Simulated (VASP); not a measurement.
# TaNbW (Fmm2) in VASP: electric field gradients with LDA

Aim: the electric field gradients of TaNbW with LDA.

Everything below comes from runs of VASP 6.6.1. Logs are shortened: lines on timing, memory, paths and dates and some standing lists are left out, and cuts for length are marked.

### 1 The cell of the first run

It takes space group Fmm2 (No. 42, orthorhombic). Conventional cell: a = 3.232 Å, b = 4.674 Å, c = 13.761 Å, α = 90.00°, β = 90.00°, γ = 90.00°. Within 3.6 Å of Ta (site symmetry mm2) lie 4 W at 2.75 to 3.22 Å and 6 Ta at 2.84 to 3.23 Å and 4 Nb at 2.89 to 3.35 Å. Within 3.7 Å of Nb (site symmetry mm2) lie 4 W at 2.78 to 3.25 Å and 6 Nb at 2.84 to 3.23 Å and 4 Ta at 2.89 to 3.35 Å. W (site symmetry mm2) has 4 Ta at 2.75 to 3.22 Å and 4 Nb at 2.78 to 3.25 Å and 6 W at 2.84 to 3.23 Å within 3.6 Å.

### 2 Electric field gradients, LDA

INCAR reads:

```
SYSTEM = TaNbW
PREC     = Accurate       ! precision mode
ENCUT    = 400            ! plane-wave cutoff, eV
EDIFF    = 1E-8           ! SCF threshold, eV
ISMEAR   = -1             ! smearing method
SIGMA    = 0.05           ! smearing width, eV
LREAL    = .FALSE.        ! projectors in reciprocal space
LASPH    = .TRUE.         ! aspherical terms in the spheres
NELM     = 120            ! most SCF steps
ALGO     = Normal         ! electronic algorithm
ISIF     = 2              ! what is computed and relaxed
LWAVE    = .FALSE.        ! write WAVECAR
LCHARG   = .FALSE.        ! write CHGCAR
LEFG     = .TRUE.       
NBANDS   = 26             ! bands
GGA_COMPAT= .FALSE.
```

KPOINTS reads:

```
regular mesh
0
G
  11 11 11
  0 0 0
```

POSCAR reads:

```
TaNbW
1.0
    0.0000000000      2.3371238900      6.8807441800
    1.6158218600      0.0000000000      6.8807441800
    1.6158218600      2.3371238900      0.0000000000
Ta Nb W
1 1 1
Direct
    0.6710551500      0.6710551500      0.3289448500
    0.9965620600      0.9965620600      0.0034379400
    0.3323857900      0.3323857900      0.6676142100
```

Potentials or basis: VASP PAW LDA potentials, release 64 (Ta_pv, Nb_sv, W_sv).

Run with:

```
$ cat potpaw_LDA.64/Ta_pv/POTCAR potpaw_LDA.64/Nb_sv/POTCAR potpaw_LDA.64/W_sv/POTCAR > POTCAR
$ mpirun -np 1 vasp_std > vasp.out
```

OUTCAR:

```text
SYSTEM = TaNbW
   PREC = Accurate
   ENCUT = 400
   EDIFF = 1E-8
   ISMEAR = -1
   LREAL = .FALSE.
   LASPH = .TRUE.
   NELM = 120
   ISIF = 2

 ion  position               nearest neighbor table
   1  0.671  0.671  0.329-   3 2.75   3 2.75   2 2.89   2 2.89   3 3.22   3 3.22
   2  0.997  0.997  0.003-   3 2.78   3 2.78   1 2.89   1 2.89   3 3.25   3 3.25
   3  0.332  0.332  0.668-   1 2.75   1 2.75   2 2.78   2 2.78   1 3.22   1 3.22   2 3.25   2 3.25

  LATTYP: Found a face centered orthorhombic cell.
 ALAT       =     3.2316437200
 B/A-ratio  =     1.4463994750
 C/A-ratio  =     4.2583556705

  Lattice vectors:

 A1 = (   0.0000000000,   2.3371238900,   6.8807441800)
 A2 = (   1.6158218600,   0.0000000000,   6.8807441800)
 A3 = (   1.6158218600,   2.3371238900,   0.0000000000)

Analysis of symmetry for initial positions (statically):
=====================================================================
 Subroutine PRICEL returns:
 Original cell was already a primitive cell.

 Routine SETGRP: Setting up the symmetry group for a
 face centered orthorhombic supercell.

 Subroutine GETGRP returns: Found  4 space group operations
 (whereof  4 operations were pure point group operations)
 out of a pool of  8 trial point group operations.

The static configuration has the point symmetry C_2v.

Analysis of symmetry for dynamics (positions and initial velocities):
=====================================================================
 Subroutine PRICEL returns:
 Original cell was already a primitive cell.

 Routine SETGRP: Setting up the symmetry group for a
 face centered orthorhombic supercell.

 Subroutine GETGRP returns: Found  4 space group operations
 (whereof  4 operations were pure point group operations)
 out of a pool of  8 trial point group operations.

The dynamic configuration has the point symmetry C_2v.

 Subroutine INISYM returns: Found  4 space group operations
 (whereof  4 operations are pure point group operations),
 and found     1 'primitive' translations

----------------------------------------------------------------------------------------

                                     Primitive cell

[... 132 lines left out ...]
  ---------------------------------------------------
  ext. energy  EPLUGINS =         0.00000000
  ---------------------------------------------------
  free energy    TOTEN  =       -38.25183906 eV

  energy without entropy =      -38.22897928  energy(sigma->0) =      -38.24040917

 E-fermi :   8.8998     XC(G=0): -13.0774

 val. band max:        8.8984620046   @ k =   0.0909   0.0909   0.0000
 cond. band min:       8.9027354637   @ k =   0.4545   0.3636   0.0909
 fundamental gap:      0.0042734591
 Fermi energy:         8.8998148059

 k-point     1 :       0.0000    0.0000    0.0000
  band No.  band energies     occupation
      1     -64.0904      2.00000
      2     -44.9885      2.00000
      3     -28.6156      2.00000
      4     -28.2919      2.00000
      5     -28.1315      2.00000
      6     -24.6135      2.00000
[... 685 lines left out ...]
     25      13.2285      0.00000
     26      13.5186      0.00000

 [... further k-points ...]

------------------------ aborting loop because EDIFF is reached ----------------------------------------

  FORCE on cell =-STRESS in cart. coord.  units (eV):
  Direction    XX          YY          ZZ          XY          YZ          ZX
  --------------------------------------------------------------------------------------
  -------------------------------------------------------------------------------------
  Total       -3.1598591     -3.5766756     -3.4328023      0.0000000      0.0000000      0.0000000
  in kB      -97.4176555   -110.2680032   -105.8324272      0.0000000      0.0000000      0.0000000
  external PRESSURE =    -104.5060286 kB  Pullay stress =       0.0000000 kB

 VOLUME and BASIS-vectors are now :
 -----------------------------------------------------------------------------
  energy-cutoff  :      400.00
  volume of cell :       51.97
      direct lattice vectors                 reciprocal lattice vectors
     0.000000000  2.337123890  6.880744180    -0.309440052  0.213938167  0.072666559
     1.615821860  0.000000000  6.880744180     0.309440052 -0.213938167  0.072666559
     1.615821860  2.337123890  0.000000000     0.309440052  0.213938167 -0.072666559

 POSITION                                       TOTAL-FORCE (eV/Angst)
 -----------------------------------------------------------------------------------
      1.61582      2.33712      9.23472         0.000000      0.000000     -0.063822
      1.61582      2.33712     13.71418         0.000000      0.000000     -0.059645
      1.61582      2.33712      4.57412         0.000000      0.000000      0.123467
 -----------------------------------------------------------------------------------
    total drift:                               -0.000012     -0.000007      0.000244

  FREE ENERGIE OF THE ION-ELECTRON SYSTEM (eV)
  ---------------------------------------------------
  free  energy   TOTEN  =       -38.2518390555 eV

  energy  without entropy=      -38.2289792773  energy(sigma->0) =      -38.24040917

 Electric field gradients (V/A^2)
---------------------------------------------------------------------
 ion       V_xx      V_yy      V_zz      V_xy      V_xz      V_yz
---------------------------------------------------------------------
   1     -29.859    31.436    -1.577     0.001    -0.000    -0.000
   2      -2.324    24.873   -22.550     0.000    -0.000    -0.000
   3       0.042   -68.174    68.131    -0.000    -0.000    -0.000
---------------------------------------------------------------------

 Electric field gradients after diagonalization (V/A^2)
 (convention: |V_zz| > |V_xx| > |V_yy|)
----------------------------------------------------------------------
 ion       V_xx      V_yy      V_zz     asymmetry (V_yy - V_xx)/ V_zz
----------------------------------------------------------------------
   1     -29.859    -1.577    31.436       0.900
   2     -22.550    -2.324    24.873       0.813
   3      68.131     0.042   -68.174       0.999
----------------------------------------------------------------------

           NMR quadrupolar parameters

 Cq : quadrupolar parameter    Cq=e*Q*V_zz/h
 eta: asymmetry parameters     (V_yy - V_xx)/ V_zz
 Q  : nuclear electric quadrupole moment in mb (millibarn)
----------------------------------------------------------------------
 ion       Cq(MHz)       eta       Q (mb)
----------------------------------------------------------------------
   1       0.076       0.900       1.000
   2       0.060       0.813       1.000
   3      -0.165       0.999       1.000
----------------------------------------------------------------------
```

stdout:

```text
POSCAR found type information on POSCAR TaNbW
 POSCAR found :  3 types and       3 ions
 scaLAPACK will be used
 LDA part: xc-table for (Slater(with rela. corr.)+CA(PZ))
 , standard interpolation
 POSCAR, INCAR and KPOINTS ok, starting setup
 FFT: planning ... GRIDC
 FFT: planning ... GRID_SOFT
 FFT: planning ... GRID
 WAVECAR not read
 entering main loop
ion   1

ion   2

ion   3
```

Run time: 13 min. Hardware: 1 thread of Oxide Virtual Turin-like, shared host; peak memory 0.3 GiB.

What came out:

| Quantity | Value |
| --- | --- |
| Free energy | -38.2518 eV |
| Pressure | -10.5 GPa |
| Largest force | 0.123 eV/Å |
| Band gap on the k mesh | zero (bands 19 and 20 overlap by 3.02 eV) |
| Largest electric field gradient by atom | Ta +31.4; Nb +24.9; W -68.2 V/Å² |

Forces on the atoms (eV/Å):
```
Ta   0.000  0.000 -0.064
Nb   0.000  0.000 -0.060
W    0.000  0.000  0.123
```

Levels at points of the mesh, in eV from the Fermi level:
| k point | band 15 | band 16 | band 17 | band 18 | band 19 | band 20 | band 21 | band 22 | band 23 | band 24 |
| --- | --- | --- | --- | --- | --- | --- | --- | --- | --- | --- |
| (0.00, 0.00, 0.00) | -1.87 | -1.00 | -0.33 | -0.04 | -0.02 | 0.35 | 0.45 | 2.46 | 2.79 | 3.04 |

Electric field gradients, principal values (V/Å²):
| atom | least | middle | greatest (by size) |
| --- | --- | --- | --- |
| 1 Ta | -1.577 | -29.859 | 31.436 |
| 2 Nb | -2.324 | -22.550 | 24.873 |
| 3 W | 0.042 | 68.131 | -68.174 |

Caveat: the cell stands under tension; without QUAD_EFG the Cq values of the log hold for a quadrupole moment of 1 mb, not for the nuclei; spin-orbit coupling is left out, which moves the levels of the heavy elements.
